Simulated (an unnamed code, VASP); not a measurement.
**Two plane-wave programs on InP**

```
In P
1.0
     4.16795    0.00000    0.00000
     0.00000    5.89437    0.00000
     0.00000    0.00000   30.67177
In P
9 9
Direct
  0.00000 0.05744 0.24201
  0.50000 0.48601 0.29276
  0.00000 0.99001 0.36520
  0.50000 0.48825 0.43152
  0.00000 0.99038 0.50000
  0.50000 0.48824 0.56849
  0.00000 0.99000 0.63480
  0.50000 0.48599 0.70724
  0.00000 0.05739 0.75799
  0.50000 0.27033 0.21974
  0.00000 0.73706 0.29698
  0.50000 0.24236 0.36300
  0.00000 0.73819 0.43250
  0.50000 0.24053 0.50000
  0.00000 0.73818 0.56750
  0.50000 0.24235 0.63700
  0.00000 0.73703 0.70302
  0.50000 0.27028 0.78026
```

Alike in both runs: functional PBE; dispersion D3(BJ); k mesh 4 × 4 × 1; occupations gaussian, width 0.03 eV; no spin polarisation.

The unnamed code relaxed the structure, and its values are those at the end. VASP's run is a single point on that final structure, the one shown.

|  | VASP | unnamed code |
| --- | --- | --- |
| version | VASP 6.6.1 | unnamed code |
| potentials or method | VASP PAW PBE potentials, release 64 (In_d, P), cutoff 400 eV | scalar-relativistic, plane waves, PAW |
| valence electrons in the cell | 162 | 162 |

```tsv
	VASP	unnamed code	unnamed code less VASP
gap on the k mesh at the Fermi level (eV)	0.93	0.93	-0.001
least direct gap on the mesh (eV)	0.93	0.93	-0.001
rms of the force components (eV/Å)	0.010	0.010	+0.0001
```

Time and hardware:

|  | unnamed code | VASP |
| --- | --- | --- |
| wall time | 73 s | not given |
| run on | 4 threads | 1 core |
| processor | Intel Xeon Platinum 8488C (Sapphire Rapids) | AMD EPYC 7R43 (Zen 3) |
| launch command | `dft run input.yaml --threads 4 --pin off --max-ram 10240MiB --backend cpu --events-out ev --progress --plain --runs-dir out` | `mpirun -np 1 vasp_std > vasp.out` |

Each time is that of a single run on a shared host, so it is rough. The unnamed code's time covers its whole relaxation, of 5 steps. The unnamed code was a development build.
